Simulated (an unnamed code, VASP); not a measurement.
# One calculation of ScTeI4, two programs

```xyz
6
Lattice="8.8667 0.0000 0.0000 -4.4334 7.6788 0.0000 0.0000 0.0000 5.6103" Properties=species:S:1:pos:R:3 pbc="T T T"
Sc    0.0000    5.1192    0.0000
Te    0.0000    5.1192    2.8052
I     4.4334    2.5596    2.8052
I     2.3836    3.7430    0.0000
I     4.4334    0.1928    0.0000
I     6.4831    3.7430    0.0000
```

Alike in both runs: functional PBE; k mesh 3 × 3 × 4; occupations gaussian, width 0.1 eV; no spin polarisation.

The unnamed code relaxed the structure, and its values are those at the end. VASP's run is a single point on that final structure, the one shown.

```csv
,VASP,unnamed code
version,VASP 6.6.1,unnamed code
potentials or method,"VASP PAW PBE potentials, release 64 (Sc_sv, Te, I)","scalar-relativistic, plane waves, PAW"
plane-wave cutoff (eV),520,420
valence electrons in the cell,45,95
```

The unnamed code gave:

| Property | Result |
| --- | --- |
| gap on the k mesh at the Fermi level (eV) | none |
| pressure (GPa) | 0.0 |
| rms of the force components (eV/Å) | 0.002 |

Q: What did VASP give for the same quantities?

A: gap on the k mesh at the Fermi level (eV): none; pressure (GPa): 0.0; rms of the force components (eV/Å): 0.003.

A gap of «none» marks a metal or a gap that the smearing closes. With one functional, cell and mesh, what is left measures potentials, basis and numerics. VASP's potentials hold 45 valence electrons a cell and the unnamed code's 95, so a difference there can come from the potentials and not from the codes.

Neither program's run includes spin-orbit coupling.

Cost of the runs:

|  | unnamed code | VASP |
| --- | --- | --- |
| wall time | 89 s | not given |
| run on | 1 thread | 1 core |
| processor | AMD EPYC 9R45 (Zen 5) | AMD EPYC 7R43 (Zen 3) |
| launch command | `dft run input.yaml --threads 1 --pin off --max-ram 2560MiB --backend cpu --events-out ev --progress --plain --runs-dir out` | `mpirun -np 1 vasp_std > vasp.out` |

Each time is that of a single run on a shared host, so it is rough. The unnamed code's time covers its whole relaxation, of 15 steps. The unnamed code was a development build. These times show the scale of the cost.
